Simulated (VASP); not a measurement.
Here is a VASP 6.6.1 calculation.

Contents of POSCAR:

```
Na
1.0
   -2.1402992406      2.1402992406      2.1402992406
    2.1402992406     -2.1402992406      2.1402992406
    2.1402992406      2.1402992406     -2.1402992406
Na
1
Direct
    0.0000000000      0.0000000000      0.0000000000
```

INCAR.step1

```
SYSTEM = Na
PREC     = Accurate       ! precision mode
ENCUT    = 520            ! plane-wave cutoff, eV
ISMEAR   = -1             ! smearing method
SIGMA    = 0.1            ! smearing width, eV
LREAL    = .FALSE.        ! projectors in reciprocal space
LASPH    = .TRUE.         ! aspherical terms in the spheres
NELM     = 60             ! most SCF steps
NBANDS   = 10             ! bands
GGA      = PE             ! functional
ALGO     = Normal         ! electronic algorithm
EDIFF    = 1E-4           ! SCF threshold, eV
LWAVE    = .TRUE.         ! write WAVECAR
LCHARG   = .FALSE.        ! write CHGCAR
```

Contents of INCAR.step2:

```
SYSTEM = Na
PREC     = Accurate       ! precision mode
ENCUT    = 520            ! plane-wave cutoff, eV
EDIFF    = 1E-6           ! SCF threshold, eV
ISMEAR   = -1             ! smearing method
SIGMA    = 0.1            ! smearing width, eV
LREAL    = .FALSE.        ! projectors in reciprocal space
LASPH    = .TRUE.         ! aspherical terms in the spheres
NELM     = 60             ! most SCF steps
ALGO     = Normal         ! electronic algorithm
ISIF     = 2              ! what is computed and relaxed
LWAVE    = .FALSE.        ! write WAVECAR
LCHARG   = .TRUE.         ! write CHGCAR
METAGGA  = R2SCAN         ! meta-GGA
LMIXTAU  = .TRUE.       
LELF     = .TRUE.         ! ELF
LVHAR    = .TRUE.       
NBANDS   = 10             ! bands
ISTART   = 1
```

KPOINTS

```
Automatic mesh
0
G
  17 17 17
  0 0 0
```

Potentials or basis: VASP PAW PBE potentials, release 64 (Na_pv).

The run is started by

```console
$ cat potpaw_PBE.64/Na_pv/POTCAR > POTCAR
$ cp INCAR.step1 INCAR
$ mpirun -np 1 vasp_std > vasp.out
$ cp INCAR.step2 INCAR
$ mpirun -np 1 vasp_std > vasp.out
```

Question: Predict the band gap on the k mesh.

Answer: Zero (an odd number of electrons rules out a gap without spin polarisation).

Question: What does it give for the pressure?

Answer: -0.3 GPa.

Caveat: the PAW data sets were made with another functional, which shifts forces and pressure a little.

Time and hardware: the r2SCAN single point behind this took 8.5 min on one MPI rank of AMD EPYC 7R13. The host was shared with other jobs.
